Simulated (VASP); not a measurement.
# Cs3N (P6/mmm) in VASP: further runs

The runs below take Cs3N through single point, relaxation of cell and atoms, with PBE.

Everything below comes from runs of VASP 6.6.1. Logs are shortened: lines on timing, memory, paths and dates and some standing lists are left out, and cuts for length are marked.

## (1) The cell of the first run

Symmetry: P6/mmm, No. 191, hexagonal system. Conventional cell: a = 6.141 Å, b = 6.141 Å, c = 5.633 Å, α = 90.00°, β = 90.00°, γ = 120.00°. Cs (site symmetry 6/mmm) has 2 N at 2.82 Å within 3.7 Å. Cs (site symmetry -6m2) has 9 Cs at 3.55 to 4.53 Å and 3 N at 3.55 Å within 4.7 Å. N (site symmetry 6/mmm) has 8 Cs at 2.82 to 3.55 Å within 3.7 Å.

The cell was generated, and may not be a known phase.

## (2) Single point, PBE

File INCAR:

```
ALGO = Normal
EDIFF = 1E-6
ENCUT = 600
GGA = PE
GGA_COMPAT = F
ISIF = 2
ISMEAR = 0
LASPH = T
LCHARG = T
LELF = T
LREAL = F
LVHAR = T
LWAVE = F
NBANDS = 24
NELM = 120
PREC = Accurate
SIGMA = 0.15
```

File KPOINTS:

```
k-points
0
Gamma
  3 3 3
```

File POSCAR:

```
Cs3N
1.0
    6.1409906821      0.0000000000      0.0000000000
   -3.0704953411      5.3182539351      0.0000000000
    0.0000000000      0.0000000000      5.6333496414
Cs N
3 1
Direct
    0.0000000000      0.0000000000      0.5000000000
    0.3333333333      0.6666666667      0.0000000000
    0.6666666667      0.3333333333      0.0000000000
    0.0000000000      0.0000000000      0.0000000000
```

Potentials or basis: VASP PAW PBE potentials, release 64 (Cs_sv, N).

Run with:

```sh
> cat potpaw_PBE.64/Cs_sv/POTCAR potpaw_PBE.64/N/POTCAR > POTCAR
> mpirun -np 1 vasp_std > vasp.out
```

OUTCAR:

```text
EDIFF = 1E-6
   ENCUT = 600
   GGA = PE
   ISIF = 2
   ISMEAR = 0
   LASPH = T
   LREAL = F
   NELM = 120
   PREC = Accurate

 ion  position               nearest neighbor table
   1  0.000  0.000  0.500-
   2  0.333  0.667  0.000-
   3  0.667  0.333  0.000-
   4  0.000  0.000  0.000-

  LATTYP: Found a hexagonal cell.
 ALAT       =     6.1409906821
 C/A-ratio  =     0.9173356439

  Lattice vectors:

 A1 = (   6.1409906821,   0.0000000000,   0.0000000000)
 A2 = (  -3.0704953411,   5.3182539351,   0.0000000000)
 A3 = (   0.0000000000,   0.0000000000,   5.6333496414)

Analysis of symmetry for initial positions (statically):
=====================================================================
 Subroutine PRICEL returns:
 Original cell was already a primitive cell.

 Routine SETGRP: Setting up the symmetry group for a
 hexagonal supercell.

 Subroutine GETGRP returns: Found 24 space group operations
 (whereof 24 operations were pure point group operations)
 out of a pool of 24 trial point group operations.

The static configuration has the point symmetry D_6h.

Analysis of symmetry for dynamics (positions and initial velocities):
=====================================================================
 Subroutine PRICEL returns:
 Original cell was already a primitive cell.

 Routine SETGRP: Setting up the symmetry group for a
 hexagonal supercell.

 Subroutine GETGRP returns: Found 24 space group operations
 (whereof 24 operations were pure point group operations)
 out of a pool of 24 trial point group operations.

The dynamic configuration has the point symmetry D_6h.

 Subroutine INISYM returns: Found 24 space group operations
 (whereof 24 operations are pure point group operations),
 and found     1 'primitive' translations

----------------------------------------------------------------------------------------

                                     Primitive cell

  volume of cell :     183.9815

  direct lattice vectors                    reciprocal lattice vectors
     6.140990682  0.000000000  0.000000000     0.162840175  0.094015819  0.000000000
    -3.070495341  5.318253935  0.000000000     0.000000000  0.188031638  0.000000000
     0.000000000  0.000000000  5.633349641     0.000000000  0.000000000  0.177514279

  length of vectors
     6.140990682  6.140990682  5.633349641     0.188031638  0.188031638  0.177514279

  position of ions in fractional coordinates (direct lattice)
     0.000000000  0.000000000  0.500000000
     0.333333333  0.666666667  0.000000000
     0.666666667  0.333333333  0.000000000
     0.000000000  0.000000000  0.000000000

  ion indices of the primitive-cell ions
   primitive index   ion index
                 1           1
                 2           2
                 3           3
                 4           4

----------------------------------------------------------------------------------------

 KPOINTS: k-points

Automatic generation of k-mesh.
 Grid dimensions read from file:
 generate k-points for:    3    3    3

 Generating k-lattice:

  Cartesian coordinates                     Fractional coordinates (reciprocal lattice)
     0.054280058  0.031338606  0.000000000     0.333333333  0.000000000  0.000000000
     0.000000000  0.062677213  0.000000000     0.000000000  0.333333333  0.000000000
     0.000000000  0.000000000  0.059171426     0.000000000  0.000000000  0.333333333

  Length of vectors
     0.062677213  0.062677213  0.059171426

  Shift w.r.t. Gamma in fractional coordinates (k-lattice)
     0.000000000  0.000000000  0.000000000

 Subroutine IBZKPT returns following result:
 ===========================================

 Found      6 irreducible k-points:

 Following reciprocal coordinates:
            Coordinates               Weight
  0.000000  0.000000  0.000000      1.000000
  0.333333  0.000000  0.000000      6.000000
  0.333333  0.333333  0.000000      2.000000
  0.000000  0.000000  0.333333      2.000000
  0.333333  0.000000  0.333333     12.000000
  0.333333  0.333333  0.333333      4.000000
   k-points           NKPTS =      6   k-points in BZ     NKDIM =      6   number of bands    NBANDS=     24
   number of dos      NEDOS =    301   number of ions     NIONS =      4
   total plane-waves  NPLWV = 120000
   dimension x,y,z NGX =    50 NGY =   50 NGZ =   48
   dimension x,y,z NGXF=   100 NGYF=  100 NGZF=   96
   ions per type =               3   1
   NGX,Y,Z   is equivalent  to a cutoff of  13.54, 13.54, 14.17 a.u.
   NGXF,Y,Z  is equivalent  to a cutoff of  27.07, 27.07, 28.33 a.u.
 SYSTEM =  unknown system
   PREC   = accura    normal or accurate (medium, high low for compatibility)
   ISTART =      0    job   : 0-new  1-cont  2-samecut
   ICHARG =      2    charge: 1-file 2-atom 10-const
   ISPIN  =      1    spin polarized calculation?
   LNONCOLLINEAR =      F non collinear calculations
   LSORBIT =      F    spin-orbit coupling
   LASPH  =      T    aspherical Exc in radial PAW
   ENCUT  =  600.0 eV  44.10 Ry    6.64 a.u.  12.27 12.27 11.25*2*pi/ulx,y,z
   NELM   =    120;   NELMIN=  2; NELMDL= -5     # of ELM steps
   EDIFF  = 0.1E-05   stopping-criterion for ELM
   LREAL  =      F    real-space projection
   EDIFFG = 0.1E-04   stopping-criterion for IOM
   NSW    =      0    number of steps for IOM
   IBRION =     -1    ionic relax: 0-MD 1-quasi-New 2-CG
   NFREE  =      0    steps in history (QN), initial steepest desc. (CG)
   ISIF   =      2    stress and relaxation
   ISYM   =      2    0-nonsym 1-usesym 2-fastsym
   POTIM  = 0.5000    time-step for ionic-motion
   TEBEG  =    0.0;   TEEND  =   0.0 temperature during run
   PSTRESS=    0.0 pullay stress
   NELECT =      32.0000    total number of electrons
   NUPDOWN=      -1.0000    fix difference up-down
   EMIN   =  10.00;   EMAX   =-10.00  energy-range for DOS
   EFERMI =   0.00;   METHOD = LEGACY
   ISMEAR =     0;   SIGMA  =   0.15  broadening in eV -4-tet -1-fermi 0-gaus
   EFERMI_NEDOS =   21; number of points for ismear=-14 and -15
   IALGO  =     38    algorithm
   IMIX   =      4    mixing-type and parameters
     AMIX     =   0.40;   BMIX     =  1.00
     AMIX_MAG =   1.60;   BMIX_MAG =  1.00
  volume/ion in A,a.u.               =      46.00       310.39
  Fermi-wavevector in a.u.,A,eV,Ry     =   0.913833  1.726894 11.362095  0.835090
  Thomas-Fermi vector in A             =   2.038390
   LORBIT       =      0    0 simple, 1 ext, 2 COOP (PROOUT), +10 PAW based schemes
   GGA     = PE    functional components
   LHFCALC =     F    Hartree Fock is set to
   AEXX    =    0.0000 exact exchange contribution
   IVDW    =     0    specifies the selected vdW correction
   LEPSILON=     F    determine dielectric tensor
   LRPA    =     F    only Hartree local field effects (RPA)
 non-spin polarized calculation
 Gauss-broadening in eV      SIGMA  =   0.15
  energy-cutoff  :      600.00
  volume of cell :      183.98
 maximum number of plane-waves:      6159
 NGX is ok and might be reduce to    50

 number of electron      31.9999999 magnetization

 Free energy of the ion-electron system (eV)
  ---------------------------------------------------
  ext. energy  EPLUGINS =         0.00000000
  ---------------------------------------------------
  free energy    TOTEN  =        -8.34574152 eV

  energy without entropy =       -8.34411061  energy(sigma->0) =       -8.34492606

 E-fermi :   2.2080     XC(G=0):  -7.4215

 val. band max:        1.9347982074   @ k =   0.0000   0.0000   0.3333
 cond. band min:       2.5056096266   @ k =   0.3333   0.0000   0.3333
 fundamental gap:      0.5708114192
 Fermi energy:         2.2080380484

 k-point     1 :       0.0000    0.0000    0.0000
  band No.  band energies     occupation
      1     -21.4633      2.00000
      2     -21.0097      2.00000
      3     -20.1945      2.00000
      4      -8.9844      2.00000
      5      -8.7823      2.00000
      6      -8.7823      2.00000
[... 16 lines left out ...]
     23       4.7019      0.00000
     24       5.3585      0.00000

 k-point     2 :       0.3333    0.0000    0.0000
  band No.  band energies     occupation
      1     -21.3714      2.00000
      2     -21.1104      2.00000
      3     -20.1956      2.00000
      4      -9.1870      2.00000
      5      -8.9104      2.00000
      6      -8.4130      2.00000
[... 16 lines left out ...]
     23       5.8208      0.00000
     24       5.9965      0.00000

 k-point     3 :       0.3333    0.3333    0.0000
  band No.  band energies     occupation
      1     -21.2430      2.00000
      2     -21.2430      2.00000
      3     -20.1963      2.00000
      4      -9.4411      2.00000
      5      -8.4723      2.00000
      6      -8.1627      2.00000
[... 16 lines left out ...]
     23       4.8119      0.00000
     24       5.2180      0.00000

 k-point     4 :       0.0000    0.0000    0.3333
  band No.  band energies     occupation
      1     -21.4607      2.00000
      2     -21.0088      2.00000
      3     -20.1917      2.00000
      4      -9.4333      2.00000
      5      -8.7766      2.00000
      6      -8.7766      2.00000
[... 16 lines left out ...]
     23       6.0382      0.00000
     24       6.0382      0.00000

 k-point     5 :       0.3333    0.0000    0.3333
  band No.  band energies     occupation
      1     -21.3696      2.00000
      2     -21.1093      2.00000
      3     -20.1913      2.00000
      4      -9.5692      2.00000
      5      -8.8906      2.00000
      6      -8.4508      2.00000
[... 16 lines left out ...]
     23       5.7491      0.00000
     24       5.9357      0.00000

 k-point     6 :       0.3333    0.3333    0.3333
  band No.  band energies     occupation
      1     -21.2418      2.00000
      2     -21.2418      2.00000
      3     -20.1912      2.00000
      4      -9.7302      2.00000
      5      -8.6236      2.00000
      6      -8.2511      2.00000
[... 16 lines left out ...]
     23       5.4684      0.00000
     24       5.4684      0.00000

------------------------ aborting loop because EDIFF is reached ----------------------------------------

  FORCE on cell =-STRESS in cart. coord.  units (eV):
  Direction    XX          YY          ZZ          XY          YZ          ZX
  --------------------------------------------------------------------------------------
  -------------------------------------------------------------------------------------
  Total        0.3686825      0.3686825      0.0097922     -0.0000000      0.0000000      0.0000000
  in kB        3.2106199      3.2106199      0.0852737     -0.0000000      0.0000000      0.0000000
  external PRESSURE =       2.1688378 kB  Pullay stress =       0.0000000 kB

 VOLUME and BASIS-vectors are now :
 -----------------------------------------------------------------------------
  energy-cutoff  :      600.00
  volume of cell :      183.98
      direct lattice vectors                 reciprocal lattice vectors
     6.140990682  0.000000000  0.000000000     0.162840175  0.094015819  0.000000000
    -3.070495341  5.318253935  0.000000000     0.000000000  0.188031638  0.000000000
     0.000000000  0.000000000  5.633349641     0.000000000  0.000000000  0.177514279

 POSITION                                       TOTAL-FORCE (eV/Angst)
 -----------------------------------------------------------------------------------
      0.00000      0.00000      2.81667        -0.000000      0.000000      0.000000
     -0.00000      3.54550      0.00000         0.000000     -0.000000     -0.000000
      3.07050      1.77275      0.00000         0.000000      0.000000      0.000000
      0.00000      0.00000      0.00000        -0.000000      0.000000      0.000000
 -----------------------------------------------------------------------------------
    total drift:                                0.000000      0.000000     -0.000000

  FREE ENERGIE OF THE ION-ELECTRON SYSTEM (eV)
  ---------------------------------------------------
  free  energy   TOTEN  =        -8.3457415162 eV

  energy  without entropy=       -8.3441106113  energy(sigma->0) =       -8.34492606
```

Wall time 86 s (1 thread of Intel Xeon 8259CL, shared host); peak memory 0.33 GiB.

What came out:

```yaml
Free_energy: -8.3457 eV
Pressure: 0.2 GPa
Band_gap_on_the_k_mesh: zero (bands 16 and 17 overlap by 0.61 eV)
```

Caveat: the k points lie up to 0.39 Å⁻¹ apart, too coarse for converged energies and pressures of a metal; spin-orbit coupling is left out, which moves the levels of the heavy elements.

(Part 1 of 2 ends here.)

The gap in the log of VASP goes by the Fermi energy; the results here count the filled bands.